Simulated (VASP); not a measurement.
Input of a VASP 6.6.1 run:

Contents of INCAR:

```
SYSTEM = HC16
PREC = Accurate
ENCUT = 520
EDIFF = 1E-6
ISMEAR = 0
SIGMA = 0.02
LREAL = .False.
LASPH = .True.
NELM = 120
ALGO = Normal
ISIF = 2
LWAVE = .False.
LCHARG = .False.
GGA = PE
NELECT = 64.0
NBANDS = 46
GGA_COMPAT = .False.
```

KPOINTS

```
Automatic mesh
0
Gamma
  3 3 3
  0 0 0
```

POSCAR

```
HC16
1.0
    0.0000000000      3.5700000000      3.5700000000
    3.5700000000      0.0000000000      3.5700000000
    3.5700000000      3.5700000000      0.0000000000
C H
16 1
Direct
    0.0087364146     -0.0047985994     -0.0064627451
    0.1332957983      0.1197240896      0.1211481793
    0.0076656863     -0.0035357143      0.4946805322
    0.1319939776      0.1207950980      0.6200186275
    0.0177572829      0.4977477591     -0.0049004202
    0.1319417367      0.6225971989      0.1257184874
    0.0076955182      0.4946462185      0.4991422969
    0.1320236695      0.6233488796      0.6207385154
    0.5059161064     -0.0034774510     -0.0110359944
    0.6307232493      0.1107806723      0.1195731092
    0.5051218487     -0.0035630252      0.4939439776
    0.6338333333      0.1207350140      0.6155459384
    0.4952288515      0.4898647059     -0.0171831933
    0.6385543417      0.6332686275      0.1318630252
    0.5059766106      0.4963295518      0.4976021008
    0.6320929972      0.6224952381      0.6170313725
    0.7196771709      0.4096141457      0.0566214286
```

Potentials or basis: VASP PAW PBE potentials, release 64 (C, H).

Run with:

```console
$ cat potpaw_PBE.64/C/POTCAR potpaw_PBE.64/H/POTCAR > POTCAR
$ mpirun -np 1 vasp_std > vasp.out
```

Task: What does it give for the largest force?

Result: 0.024 eV/Å.

Forces on the atoms (eV/Å):
```
C    0.003 -0.003 -0.002
C    0.004 -0.002  0.002
C    0.004 -0.001  0.004
C    0.000 -0.005  0.000
C   -0.004  0.004 -0.001
C    0.003  0.003 -0.002
C   -0.002 -0.002 -0.004
C    0.000  0.002  0.000
C    0.000 -0.004  0.002
C    0.000  0.003  0.001
C   -0.002 -0.003  0.002
C    0.002 -0.002  0.005
C    0.011 -0.002 -0.004
C    0.003 -0.009  0.000
C    0.002  0.005 -0.006
C   -0.006 -0.002  0.005
H   -0.017  0.017 -0.002
```

Caveat: the k points lie up to 0.51 Å⁻¹ apart; the cell carries a net charge on a neutralising background, which shifts energy and pressure.

Run time: the PBE single point behind this (17 atoms in its input) took 75 s on one MPI rank of Intel Xeon (Emerald Rapids). The host was shared with other jobs.
